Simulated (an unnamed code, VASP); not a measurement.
## Two plane-wave programs on Re

```
Re
1.0
     0.00000    1.94831    1.94831
     1.94831    0.00000    1.94831
     1.94831    1.94831    0.00000
Re
1
Direct
  0.00000 0.00000 0.00000
```

Alike in both runs: task single point; functional B3LYP; dispersion D4; k mesh 8 × 8 × 8; occupations methfessel-paxton of order 1, width 0.01 eV; no spin polarisation.

```csv
,VASP,unnamed code
version,VASP 6.6.1,unnamed code
potentials or method,"VASP PAW PBE potentials, release 64 (Re)",unnamed-code PAW
plane-wave cutoff (eV),520,420
valence electrons in the cell,7,15
```

|  | VASP | unnamed code | unnamed code less VASP |
| --- | --- | --- | --- |
| gap on the k mesh at the Fermi level (eV) | none | none | - |
| pressure (GPa) | -6.3 | -5.4 | +0.82 |

VASP's potentials were made for PBE, not for B3LYP. A gap of «none» marks a metal or a gap that the smearing closes. VASP's potentials hold 7 valence electrons a cell and the unnamed code's 15, so a difference there can come from the potentials and not from the codes.

Neither program's run includes spin-orbit coupling.

Time and hardware:

- unnamed code: 23 s of wall time on 1 thread of an Arm Neoverse V1, started by `dft run input.yaml --threads 1 --pin off --max-ram 2560MiB --backend cpu --events-out ev --progress --plain --runs-dir out`.

Each run was timed once on a shared host, so it is rough. A run may also have computed things that aren't shown. The unnamed code was a development build.
